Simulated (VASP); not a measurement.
Wanted: the native input for a VASP 6.6.1 run.

```yaml
Task: single point
Functional: PBE
Potentials_or_basis: VASP PAW PBE potentials, release 64 (Ta_pv, Al)
Cutoff: 500 eV
k_mesh: 4 × 4 × 4
Occupations: gaussian, width 0.2 eV
Spin: no spin polarisation
Dipole_correction: no
Further_INCAR_settings: ALGO = Normal; EDIFF = 1e-06; NBANDS = 28
```

The structure of Ta2Al5 lies in POSCAR:

```
Ta2Al5
1.0
    2.2701254713      1.3106575519      6.5119691624
   -2.2701254713      1.3106575519      6.5119691624
    0.0000000000     -2.6213151039      6.5119691624
Ta Al
2 5
Direct
    0.9323818971      0.9323818971      0.9323818971
    0.0676181029      0.0676181029      0.0676181029
    0.5000000000      0.5000000000      0.5000000000
    0.6521229734      0.6521229734      0.6521229734
    0.2094886253      0.2094886253      0.2094886253
    0.7905113747      0.7905113747      0.7905113747
    0.3478770266      0.3478770266      0.3478770266
```

The cell was generated, and may not be a known phase.

One way to write it, as run:

INCAR

```
PREC = Accurate
ENCUT = 500
EDIFF = 1E-6
ISMEAR = 0
SIGMA = 0.2
LREAL = F
LASPH = T
NELM = 120
ALGO = Normal
ISIF = 2
LWAVE = F
LCHARG = F
GGA = PE
NBANDS = 28
GGA_COMPAT = F
```

KPOINTS

```
regular mesh
0
Gamma
  4 4 4
```

Potentials or basis: VASP PAW PBE potentials, release 64 (Ta_pv, Al).

Run with:

```sh
$ cat potpaw_PBE.64/Ta_pv/POTCAR potpaw_PBE.64/Al/POTCAR > POTCAR
$ mpirun -np 1 vasp_std > vasp.out
```

It gave:

```yaml
Pressure: 0.1 GPa
Largest_force: 0.021 eV/Å
Band_gap_on_the_k_mesh: zero (an odd number of electrons rules out a gap without spin polarisation)
```

Caveat: the k points lie up to 0.41 Å⁻¹ apart, too coarse for converged energies and pressures of a metal; spin-orbit coupling is left out, which moves the levels of the heavy elements.

Run time: 110 s on 1 thread of Intel Xeon 8481C (shared host), peak memory 0.39 GiB.
